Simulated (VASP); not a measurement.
# Al4Co (Cm) in VASP: notebook

Al4Co is run at these levels: PBE; tasks: single point.

Everything below comes from runs of VASP 6.6.1. Logs are shortened: lines on timing, memory, paths and dates and some standing lists are left out, and cuts for length are marked.

## 1. The cell of the first run

It takes space group Cm (No. 8, monoclinic). The conventional cell has a = 5.753 Å, b = 6.814 Å, c = 4.474 Å, α = 90.00°, β = 103.75°, γ = 90.00°. Al (site symmetry 1) has 2 Co at 2.30 to 2.34 Å and 8 Al at 2.87 to 2.96 Å within 3.0 Å. Within 3.0 Å of Al (site symmetry m) lie 2 Co at 2.31 to 2.33 Å and 8 Al at 2.91 to 2.95 Å. Within 3.1 Å of Al (site symmetry m) lie 1 Co at 2.33 Å and 6 Al at 2.90 to 2.96 Å. Co (site symmetry m) has 7 Al at 2.30 to 2.34 Å within 3.0 Å.

## 2. Single point, PBE

Input file INCAR:

```
SYSTEM = Al4Co
PREC     = Accurate       ! precision mode
ENCUT    = 520            ! plane-wave cutoff, eV
EDIFF    = 1E-6           ! SCF threshold, eV
ISMEAR   = 0              ! smearing method
SIGMA    = 0.1            ! smearing width, eV
LREAL    = .FALSE.        ! projectors in reciprocal space
LASPH    = .TRUE.         ! aspherical terms in the spheres
NELM     = 80             ! most SCF steps
ALGO     = Fast           ! electronic algorithm
ISIF     = 2              ! what is computed and relaxed
LWAVE    = .FALSE.        ! write WAVECAR
LCHARG   = .FALSE.        ! write CHGCAR
GGA      = PE             ! functional
NBANDS   = 18             ! bands
```

Input file KPOINTS:

```
regular mesh
0
G
  4 4 4
  0 0 0
```

Input file POSCAR:

```
Al4Co
1.0
    2.8765233802     -3.4071733343      0.0000000000
    2.8765233802      3.4071733343      0.0000000000
   -1.0633136203      0.0000000000      4.3462194633
Al Co
4 1
Direct
    0.0400378963      0.4605947743      0.0301310752
    0.4605947743      0.0400378963      0.0301310752
    0.0292588612      0.0292588612      0.4562323030
    0.5500965262      0.5500965262      0.5643124806
    0.9188018277      0.9188018277      0.9192091012
```

Potentials or basis: VASP PAW PBE potentials, release 64 (Al, Co).

Started as:

```console
$ cat potpaw_PBE.64/Al/POTCAR potpaw_PBE.64/Co/POTCAR > POTCAR
$ mpirun -np 1 vasp_std > vasp.out
```

OUTCAR:

```text
SYSTEM = Al4Co
   PREC = Accurate
   ENCUT = 520
   EDIFF = 1E-6
   ISMEAR = 0
   LREAL = .FALSE.
   LASPH = .TRUE.
   NELM = 80
   ISIF = 2
   GGA = PE

 ion  position               nearest neighbor table
   1  0.040  0.461  0.030-   5 2.30   5 2.34   2 2.87   4 2.90   3 2.91   2 2.93   2 2.93   3 2.94
                             3 2.95   4 2.96   4 3.33
   2  0.461  0.040  0.030-   5 2.30   5 2.34   1 2.87   4 2.90   3 2.91   1 2.93   1 2.93   3 2.94
                             3 2.95   4 2.96   4 3.33
   3  0.029  0.029  0.456-   5 2.31   5 2.33   1 2.91   2 2.91   4 2.91   4 2.92   1 2.94   2 2.94
                             2 2.95   1 2.95
   4  0.550  0.550  0.564-   5 2.33   2 2.90   1 2.90   3 2.91   3 2.92   1 2.96   2 2.96   2 3.33
                             1 3.33
   5  0.919  0.919  0.919-   1 2.30   2 2.30   3 2.31   4 2.33   3 2.33   1 2.34   2 2.34

  LATTYP: Found a base centered monoclinic cell.
 ALAT       =     5.7530467604
 B/A-ratio  =     1.1844761484
 C/A-ratio  =     0.7777444972
 COS(beta)  =    -0.2376438206

  Lattice vectors:

 A1 = (   2.8765233802,  -3.4071733343,   0.0000000000)
 A2 = (   2.8765233802,   3.4071733343,   0.0000000000)
 A3 = (  -1.0633136203,   0.0000000000,   4.3462194633)

Analysis of symmetry for initial positions (statically):
=====================================================================
 Subroutine PRICEL returns:
 Original cell was already a primitive cell.

 Routine SETGRP: Setting up the symmetry group for a
 base centered monoclinic supercell.

 Subroutine GETGRP returns: Found  2 space group operations
 (whereof  2 operations were pure point group operations)
 out of a pool of  4 trial point group operations.

The static configuration has the point symmetry C_1h.

Analysis of symmetry for dynamics (positions and initial velocities):
=====================================================================
 Subroutine PRICEL returns:
 Original cell was already a primitive cell.

 Routine SETGRP: Setting up the symmetry group for a
 base centered monoclinic supercell.

 Subroutine GETGRP returns: Found  2 space group operations
 (whereof  2 operations were pure point group operations)
 out of a pool of  4 trial point group operations.

The dynamic configuration has the point symmetry C_1h.

 Subroutine INISYM returns: Found  2 space group operations
 (whereof  2 operations are pure point group operations),
 and found     1 'primitive' translations

----------------------------------------------------------------------------------------

                                     Primitive cell

  volume of cell :      85.1930

  direct lattice vectors                    reciprocal lattice vectors
     2.876523380 -3.407173334  0.000000000     0.173820941 -0.146749211  0.042525734
     2.876523380  3.407173334  0.000000000     0.173820941  0.146749211  0.042525734
    -1.063313620  0.000000000  4.346219463     0.000000000  0.000000000  0.230085022

  length of vectors
     4.459060090  4.459060090  4.474400460     0.231424909  0.231424909  0.230085022

  position of ions in fractional coordinates (direct lattice)
     0.040037896  0.460594774  0.030131075
     0.460594774  0.040037896  0.030131075
     0.029258861  0.029258861  0.456232303
     0.550096526  0.550096526  0.564312481
     0.918801828  0.918801828  0.919209101

  ion indices of the primitive-cell ions
   primitive index   ion index
                 1           1
                 2           2
                 3           3
                 4           4
                 5           5

----------------------------------------------------------------------------------------

 KPOINTS: regular mesh

Automatic generation of k-mesh.
 Grid dimensions read from file:
 generate k-points for:    4    4    4

 Generating k-lattice:

  Cartesian coordinates                     Fractional coordinates (reciprocal lattice)
     0.043455235 -0.036687303  0.010631434     0.250000000  0.000000000 -0.000000000
     0.043455235  0.036687303  0.010631434     0.000000000  0.250000000 -0.000000000
     0.000000000  0.000000000  0.057521255     0.000000000  0.000000000  0.250000000

  Length of vectors
     0.057856227  0.057856227  0.057521255

  Shift w.r.t. Gamma in fractional coordinates (k-lattice)
     0.000000000  0.000000000  0.000000000

 Subroutine IBZKPT returns following result:
 ===========================================

 Found     24 irreducible k-points:

 Following reciprocal coordinates:
            Coordinates               Weight
  0.000000  0.000000  0.000000      1.000000
  0.250000  0.000000  0.000000      4.000000
  0.500000  0.000000  0.000000      2.000000
  0.250000  0.250000  0.000000      2.000000
  0.500000  0.250000  0.000000      4.000000
 -0.250000  0.250000  0.000000      2.000000
[... 16 lines left out ...]
 -0.250000  0.250000  0.500000      2.000000
  0.500000  0.500000  0.500000      1.000000
   k-points           NKPTS =     24   k-points in BZ     NKDIM =     24   number of bands    NBANDS=     18
   number of dos      NEDOS =    301   number of ions     NIONS =      5
   total plane-waves  NPLWV =  46656
   dimension x,y,z NGX =    36 NGY =   36 NGZ =   36
   dimension x,y,z NGXF=    72 NGYF=   72 NGZF=   72
   ions per type =               4   1
   NGX,Y,Z   is equivalent  to a cutoff of  13.42, 13.42, 13.38 a.u.
   NGXF,Y,Z  is equivalent  to a cutoff of  26.84, 26.84, 26.75 a.u.
 SYSTEM =  Al4Co
   PREC   = accura    normal or accurate (medium, high low for compatibility)
   ISTART =      0    job   : 0-new  1-cont  2-samecut
   ICHARG =      2    charge: 1-file 2-atom 10-const
   ISPIN  =      1    spin polarized calculation?
   LNONCOLLINEAR =      F non collinear calculations
   LSORBIT =      F    spin-orbit coupling
   LASPH  =      T    aspherical Exc in radial PAW
   ENCUT  =  520.0 eV  38.22 Ry    6.18 a.u.   8.29  8.29  8.32*2*pi/ulx,y,z
   NELM   =     80;   NELMIN=  2; NELMDL= -5     # of ELM steps
   EDIFF  = 0.1E-05   stopping-criterion for ELM
   LREAL  =      F    real-space projection
   EDIFFG = 0.1E-04   stopping-criterion for IOM
   NSW    =      0    number of steps for IOM
   IBRION =     -1    ionic relax: 0-MD 1-quasi-New 2-CG
   NFREE  =      0    steps in history (QN), initial steepest desc. (CG)
   ISIF   =      2    stress and relaxation
   ISYM   =      2    0-nonsym 1-usesym 2-fastsym
   POTIM  = 0.5000    time-step for ionic-motion
   TEBEG  =    0.0;   TEEND  =   0.0 temperature during run
   PSTRESS=    0.0 pullay stress
   NELECT =      21.0000    total number of electrons
   NUPDOWN=      -1.0000    fix difference up-down
   EMIN   =  10.00;   EMAX   =-10.00  energy-range for DOS
   EFERMI =   0.00;   METHOD = LEGACY
   ISMEAR =     0;   SIGMA  =   0.10  broadening in eV -4-tet -1-fermi 0-gaus
   EFERMI_NEDOS =   21; number of points for ismear=-14 and -15
   IALGO  =     68    algorithm
   IMIX   =      4    mixing-type and parameters
     AMIX     =   0.40;   BMIX     =  1.00
     AMIX_MAG =   1.60;   BMIX_MAG =  1.00
  volume/ion in A,a.u.               =      17.04       114.98
  Fermi-wavevector in a.u.,A,eV,Ry     =   1.026471  1.939749 14.335678  1.053643
  Thomas-Fermi vector in A             =   2.160365
   LORBIT       =      0    0 simple, 1 ext, 2 COOP (PROOUT), +10 PAW based schemes
   GGA     = PE    functional components
   LHFCALC =     F    Hartree Fock is set to
   AEXX    =    0.0000 exact exchange contribution
   IVDW    =     0    specifies the selected vdW correction
   LEPSILON=     F    determine dielectric tensor
   LRPA    =     F    only Hartree local field effects (RPA)
 non-spin polarized calculation
 RMM-DIIS sequential band-by-band and
 Gauss-broadening in eV      SIGMA  =   0.10
  energy-cutoff  :      520.00
  volume of cell :       85.19
 maximum number of plane-waves:      2307
 NGX is ok and might be reduce to    36
   NGX = 17   NGY = 17   NGZ = 17

 number of electron      21.0000005 magnetization

 Free energy of the ion-electron system (eV)
  ---------------------------------------------------
  ext. energy  EPLUGINS =         0.00000000
  ---------------------------------------------------
  free energy    TOTEN  =       -22.47552442 eV

  energy without entropy =      -22.46207953  energy(sigma->0) =      -22.46880197

 E-fermi :   7.1988     XC(G=0): -10.1078

 val. band max:        7.1753658821   @ k =  -0.2500  -0.0000   0.2500
 cond. band min:       7.2721192575   @ k =  -0.2500   0.5000   0.2500
 fundamental gap:      0.0967533754
 Fermi energy:         7.1988461591

 k-point     1 :       0.0000    0.0000    0.0000
  band No.  band energies     occupation
      1      -3.0072      2.00000
      2       3.3238      2.00000
      3       3.3902      2.00000
      4       3.8758      2.00000
      5       4.3888      2.00000
      6       4.4870      2.00000
[... 10 lines left out ...]
     17      11.5386      0.00000
     18      11.6804      0.00000

 k-point     2 :       0.2500    0.0000    0.0000
  band No.  band energies     occupation
      1      -2.5187      2.00000
      2       1.3188      2.00000
      3       3.4106      2.00000
      4       3.7883      2.00000
      5       4.3988      2.00000
      6       4.4948      2.00000
[... 10 lines left out ...]
     17      11.8068      0.00000
     18      12.0406      0.00000

 k-point     3 :       0.5000    0.0000    0.0000
  band No.  band energies     occupation
      1      -1.3431      2.00000
      2      -0.7089      2.00000
      3       3.5251      2.00000
      4       4.0111      2.00000
      5       4.4112      2.00000
      6       4.4620      2.00000
[... 412 lines left out ...]
 k-point    23 :      -0.2500    0.2500    0.5000
  band No.  band energies     occupation
      1      -0.5961      2.00000
      2      -0.0035      2.00000
      3       2.4359      2.00000
      4       2.9422      2.00000
      5       4.0709      2.00000
      6       4.3897      2.00000
[... 10 lines left out ...]
     17      12.8317      0.00000
     18      14.6226      0.00000

 k-point    24 :       0.5000    0.5000    0.5000
  band No.  band energies     occupation
      1       1.2821      2.00000
      2       1.6263      2.00000
      3       1.6266      2.00000
      4       1.9505      2.00000
      5       2.7288      2.00000
      6       2.7818      2.00000
[... 10 lines left out ...]
     17      14.6671      0.00000
     18      15.4961      0.00000

------------------------ aborting loop because EDIFF is reached ----------------------------------------

  FORCE on cell =-STRESS in cart. coord.  units (eV):
  Direction    XX          YY          ZZ          XY          YZ          ZX
  --------------------------------------------------------------------------------------
  -------------------------------------------------------------------------------------
  Total        0.0270778      0.1677829     -0.0970024      0.0000000      0.0000000     -0.2994781
  in kB        0.5092370      3.1554010     -1.8242708      0.0000000      0.0000000     -5.6321201
  external PRESSURE =       0.6134558 kB  Pullay stress =       0.0000000 kB

 VOLUME and BASIS-vectors are now :
 -----------------------------------------------------------------------------
  energy-cutoff  :      520.00
  volume of cell :       85.19
      direct lattice vectors                 reciprocal lattice vectors
     2.876523380 -3.407173334  0.000000000     0.173820941 -0.146749211  0.042525734
     2.876523380  3.407173334  0.000000000     0.173820941  0.146749211  0.042525734
    -1.063313620  0.000000000  4.346219463     0.000000000  0.000000000  0.230085022

 POSITION                                       TOTAL-FORCE (eV/Angst)
 -----------------------------------------------------------------------------------
      1.40804      1.43291      0.13096        -0.005616      0.029928     -0.032498
      1.40804     -1.43291      0.13096        -0.005616     -0.029928     -0.032498
     -0.31679      0.00000      1.98289        -0.060048     -0.000000      0.036293
      2.56469      0.00000      2.45263         0.020833     -0.000000      0.031300
      4.30850      0.00000      3.99508         0.050448     -0.000000     -0.002598
 -----------------------------------------------------------------------------------
    total drift:                               -0.000258     -0.000000     -0.000177

  FREE ENERGIE OF THE ION-ELECTRON SYSTEM (eV)
  ---------------------------------------------------
  free  energy   TOTEN  =       -22.4755244160 eV

  energy  without entropy=      -22.4620795275  energy(sigma->0) =      -22.46880197
```

Wall time 18 s (1 thread of Intel Xeon 6975P-C (Granite Rapids), shared host); peak memory 0.21 GiB.

Results:

```yaml
Free_energy: -22.4755 eV
Pressure: 0.1 GPa
Largest_force: 0.070 eV/Å
Band_gap_on_the_k_mesh: zero (an odd number of electrons rules out a gap without spin polarisation)
```

Forces in eV/Å, atoms in the order of the input:
```
Al  -0.006  0.030 -0.032
Al  -0.006 -0.030 -0.032
Al  -0.060  0.000  0.036
Al   0.021  0.000  0.031
Co   0.050  0.000 -0.003
```

Stress tensor (GPa, compression positive):
```
 0.05  0.00 -0.56
 0.00  0.32  0.00
-0.56  0.00 -0.18
```

Caveat: the k points lie up to 0.36 Å⁻¹ apart, too coarse for converged energies and pressures of a metal; the run has no spin polarisation. Spin polarisation is off, so any magnetic state and its effect on volume and gap are missing.

## 3. Single point, PBE, collinear spin, ferromagnetic start

Input file INCAR:

```
PREC = Accurate
ENCUT = 520
EDIFF = 1E-6
ISMEAR = 0
SIGMA = 0.1
LREAL = False
LASPH = True
NELM = 150
ALGO = Fast
ISIF = 2
LWAVE = False
LCHARG = False
ISPIN = 2
MAGMOM = 0 0 0 0 3
LORBIT = 11
LMAXMIX = 4
GGA = PE
NBANDS = 22
```

Input file KPOINTS:

```
Automatic mesh
0
Gamma
  4 4 4
```

POSCAR is that of step 2.

Potentials or basis: VASP PAW PBE potentials, release 64 (Al, Co).

Started as:

```console
$ cat potpaw_PBE.64/Al/POTCAR potpaw_PBE.64/Co/POTCAR > POTCAR
$ mpirun -np 1 vasp_std > vasp.out
```

Run time: 42 s. Hardware: 1 thread of Intel Xeon 6975P-C (Granite Rapids), shared host; peak memory 0.27 GiB.

The run converged. Its results:

| Quantity | Value |
| --- | --- |
| Free energy | -22.4755 eV |
| Pressure | 0.1 GPa |
| Largest force | 0.070 eV/Å |
| Net moment | 0.00 μB per cell |
| Valence electrons inside the program's atomic spheres | Al 0.78, 0.77 (each value once); Co 8.71 |

Forces on the atoms (eV/Å):
```
Al  -0.006  0.030 -0.033
Al  -0.006 -0.030 -0.033
Al  -0.060  0.000  0.036
Al   0.021  0.000  0.031
Co   0.051  0.000 -0.002
```

Stress tensor (GPa, compression positive):
```
 0.05  0.00 -0.56
 0.00  0.32  0.00
-0.56  0.00 -0.18
```

Levels at points of the mesh, in eV from the Fermi level:
Spin up:
```tsv
k point	band 6	band 7	band 8	band 9	band 10	band 11	band 12	band 13	band 14	band 15
(0.00, 0.00, 0.00)	-2.71	-2.68	-1.82	-1.51	-1.49	0.37	0.51	1.45	1.49	2.23
(0.50, 0.00, 0.00)	-2.74	-2.24	-1.82	-1.31	-0.27	0.18	0.40	1.13	2.40	2.84
(0.50, 0.50, 0.00)	-2.40	-2.33	-2.09	-1.59	-0.77	0.16	0.78	1.09	1.99	2.45
(0.00, 0.00, 0.50)	-2.70	-2.27	-1.80	-1.28	-0.33	0.21	0.44	1.20	2.32	2.81
(0.50, 0.00, 0.50)	-2.39	-2.30	-2.11	-1.57	-0.84	0.27	0.82	1.11	2.09	2.58
(0.50, 0.50, 0.50)	-4.42	-3.40	-2.13	-2.11	-2.10	-0.76	-0.75	0.18	6.38	6.47
```
Spin down:
| k point | band 8 | band 9 | band 10 | band 11 | band 12 | band 13 |
| --- | --- | --- | --- | --- | --- | --- |
| (0.00, 0.00, 0.00) | -1.82 | -1.51 | -1.49 | 0.37 | 0.51 | 1.45 |
| (0.50, 0.00, 0.00) | -1.82 | -1.31 | -0.27 | 0.18 | 0.40 | 1.12 |
| (0.50, 0.50, 0.00) | -2.09 | -1.59 | -0.77 | 0.16 | 0.78 | 1.09 |
| (0.00, 0.00, 0.50) | -1.80 | -1.28 | -0.33 | 0.21 | 0.44 | 1.20 |
| (0.50, 0.00, 0.50) | -2.11 | -1.57 | -0.84 | 0.27 | 0.82 | 1.11 |
| (0.50, 0.50, 0.50) | -2.13 | -2.11 | -2.10 | -0.76 | -0.75 | 0.18 |

Caveat: the k points lie up to 0.36 Å⁻¹ apart.

(Part 1 of 2 ends here.)
